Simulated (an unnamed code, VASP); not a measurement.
# Ag in VASP and in the unnamed code

File INCAR:

```
SYSTEM = Ag
ALGO = Normal
EDIFF = 1E-6
ENCUT = 500
GGA = PE
GGA_COMPAT = .False.
ISIF = 2
ISMEAR = -1
LASPH = .True.
LCHARG = .False.
LREAL = .False.
LWAVE = .False.
NBANDS = 18
NELM = 120
PREC = Accurate
SIGMA = 0.1
```

KPOINTS

```
k-points
0
Gamma
  16 16 8
  0 0 0
```

Contents of POSCAR:

```
Ag
1.0
   -2.0349784638      1.6725136435      1.4934711015
    1.6725136435     -2.0349784638      1.4934711015
    3.8735042683      3.8735042683     -2.1573260839
Ag
2
Direct
    0.9581320990      0.0418679010      1.0000000000
    0.7918679010      0.2081320990      0.5000000000
```

Input for the unnamed code:

```yaml
crystal:
  lattice:
    - [-2.0349784638, 1.6725136435, 1.4934711015]
    - [1.6725136435, -2.0349784638, 1.4934711015]
    - [3.8735042683, 3.8735042683, -2.1573260839]
  atoms:
    - { symbol: Ag, position: [0.958132099, 0.041867901, 1.0] }
    - { symbol: Ag, position: [0.791867901, 0.208132099, 0.5] }
hamiltonian:
  xc: pbe
  pseudopotentials:
    kind: paw
    paw:
      Ag: "pseudopotentials/Ag.paw"
basis:
  ecutwfc: 420
  fft_grid_basis: typed
kpoints:
  mp_grid: { grid: [16, 16, 8], shift: [0, 0, 0] }
magnetization:
  spin_polarized: false
scf:
  occupations: { method: fermi_dirac, width: 0.1 }
  lower_state_search: "off"
output:
  stress: true
```

Alike in both runs: task single point; functional PBE; k mesh 16 × 16 × 8; occupations fermi-dirac, width 0.1 eV; no spin polarisation.

|  | VASP | unnamed code |
| --- | --- | --- |
| version | VASP 6.6.1 | unnamed code |
| potentials or method | VASP PAW PBE potentials, release 64 (Ag) | plane waves (420 eV) with PAW, scalar-relativistic |
| plane-wave cutoff (eV) | 500 | 420 |
| valence electrons in the cell | 22 | 38 |

|  | VASP | unnamed code | unnamed code less VASP |
| --- | --- | --- | --- |
| pressure (GPa) | -7.3 | -7.3 | -0.01 |
| traceless stress, the component that is largest in VASP (GPa) | -0.28 | -0.28 | +0.003 |

With one functional, cell and mesh, what is left measures potentials, basis and numerics. VASP's potentials hold 22 valence electrons a cell and the unnamed code's 38, so a difference there can come from the potentials and not from the codes.

Cost of the runs:

- unnamed code: 22 s of wall time on 1 thread of an Intel Xeon Platinum 8259CL (Skylake/Cascade Lake), started by `dft run input.yaml --threads 1 --pin off --max-ram 3584MiB --backend cpu --events-out ev --progress --plain --runs-dir out`.

Each time is that of a single run on a shared host, so it is rough. A time includes anything else that the run computed. The unnamed code was a development build. These times show the scale of the cost.
